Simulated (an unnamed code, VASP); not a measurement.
## One calculation of Os, two programs

```xyz
1
Lattice="2.4723 0.0000 0.0000 0.0000 2.4723 0.0000 0.0000 0.0000 2.4723" Properties=species:S:1:pos:R:3 pbc="T T T"
Os    0.0000    0.0000    0.0000
```

Alike in both runs: task relaxation of cell and atoms; functional BLYP; k mesh 13 × 13 × 13; occupations fermi-dirac, width 0.1 eV; no spin polarisation.

|  | VASP | unnamed code |
| --- | --- | --- |
| version | VASP 6.6.1 | unnamed code |
| potentials or method | VASP PAW PBE potentials, release 64 (Os), cutoff 600 eV | plane waves (420 eV) with PAW, scalar-relativistic |
| valence electrons in the cell | 8 | 16 |

|  | VASP | unnamed code | unnamed code less VASP |
| --- | --- | --- | --- |
| relaxed volume (Å³/atom) | 17.65 | 17.53 | -0.119 |
| relaxed cell length with the largest relative difference (Å) | 2.604 | 2.598 | -0.0059 |

VASP's potentials were made for PBE, not for BLYP. VASP's potentials hold 8 valence electrons a cell and the unnamed code's 16, so a difference there can come from the potentials and not from the codes.

Neither program's run includes spin-orbit coupling. Noted on VASP's run: the volume moved by over 15 %.

Cost of the runs:

|  | VASP | unnamed code |
| --- | --- | --- |
| wall time | not given | 2.8 s |
| run on | 1 core | 2 threads |
| processor | Intel Xeon 8259CL | Intel Xeon Platinum 8488C (Sapphire Rapids) |
| launch command | `mpirun -np 1 vasp_std > vasp.out` | `dft run input.yaml --threads 2 --pin off --max-ram 5120MiB --backend cpu --events-out ev --progress --plain --runs-dir out` |

Each time is that of a single run on a shared host, so it is rough. The unnamed code's time covers its whole relaxation, of 7 steps. The unnamed code was a development build. These times show the scale of the cost.
